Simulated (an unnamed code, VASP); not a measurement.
## One calculation of GeSe, two programs

```
Ge Se
1.0
    10.74738    0.00000    0.00000
     0.00000    3.82416    0.00000
     0.00000    0.00000    4.37047
Ge Se
4 4
Direct
  0.11819 0.25000 0.11315
  0.88181 0.75000 0.88685
  0.38181 0.75000 0.61315
  0.61819 0.25000 0.38685
  0.85487 0.25000 0.49425
  0.14513 0.75000 0.50575
  0.64513 0.75000 0.99425
  0.35487 0.25000 0.00575
```

Change from the starting cell: volume scaled by 0.98, ions relaxed.

Alike in both runs: functional PBE; k mesh 4 × 11 × 10; occupations fermi-dirac, width 0.02 eV; no spin polarisation.

The unnamed code relaxed the structure, and its values are those at the end. VASP's run is a single point on that final structure, the one shown.

|  | VASP | unnamed code |
| --- | --- | --- |
| version | VASP 6.6.1 | unnamed code |
| potentials or method | VASP PAW PBE potentials, release 64 (Ge_d, Se) | plane-wave PAW, scalar-relativistic |
| plane-wave cutoff (eV) | 500 | 420 |
| valence electrons in the cell | 80 | 120 |

```csv
,VASP,unnamed code,unnamed code less VASP
pressure (GPa),2.6,2.5,-0.03
rms of the force components (eV/Å),0.009,0.003,-0.0060
```

VASP's potentials hold 80 valence electrons a cell and the unnamed code's 120, so a difference there can come from the potentials and not from the codes. The unnamed code's warnings: stress scf threshold loose.

How long it took:

- unnamed code: 196 s of wall time on 1 thread of an Intel Xeon 6975P-C (Granite Rapids), started by `dft run input.yaml --threads 1 --pin off --max-ram 3072MiB --backend cpu --events-out ev --progress --plain --runs-dir out`.

Each time is that of a single run on a shared host, so it is rough. The unnamed code's time covers its whole relaxation, of 4 steps. The unnamed code was a development build.
